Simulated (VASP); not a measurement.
Runs of VASP 6.6.1 on Co. The structure is that of space group Fm-3m (No. 225), or close to it. The cells are those of the table. This isn't the form of Co at room conditions, which is hcp.

```tsv
level	cell	k mesh	grid for exact exchange (PRECFOCK)	share of exact exchange	screening parameter	gap on the mesh (eV)	pressure (GPa)
HSE06	a = 2.448 Å, angles 60.0°, 1 atom	6 × 6 × 6	Normal	0.25	0.2079 1/Å	none	(a)
HSE06	a = 2.373 Å, angles 60.0°, 1 atom	6 × 6 × 6	Normal	0.25	0.2079 1/Å	none	17.8
HSE06	a = 2.398 Å, angles 60.0°, 1 atom	6 × 6 × 6	Normal	0.25	0.2079 1/Å	none	7.4
PBE	a = 2.440 Å, angles 60.0°, 1 atom	12 × 12 × 12	-	-	-	none	(b)
HSE06	a = 2.423 Å, angles 60.0°, 1 atom	6 × 6 × 6	Normal	0.25	0.2079 1/Å	none	-1.3
```

Alike in all rows: task single point; potentials or basis VASP PAW PBE potentials, release 64 (Co); no spin polarisation; cutoff (eV) 520; smearing fermi-dirac 0.1 eV.

**Question.** Fill in the values left out.

**Answer.** (a) -8.7; (b) 0.9.

Caveats: some runs use coarse meshes; the run has no spin polarisation; the PAW data sets were made with another functional, which shifts forces and pressure a little (at least some runs).

A gap of «none» marks levels without a gap at the run's occupations.

Wall time of the runs: PBE single point, 11 s; HSE06 single point (4 runs), 6.9 to 10 min each. They ran on one MPI rank of Intel Xeon 8259CL. Launch command: `mpirun -np 1 vasp_std > vasp.out`. Each time covers all that its run computed. The hosts were shared with other jobs, which can slow a run.
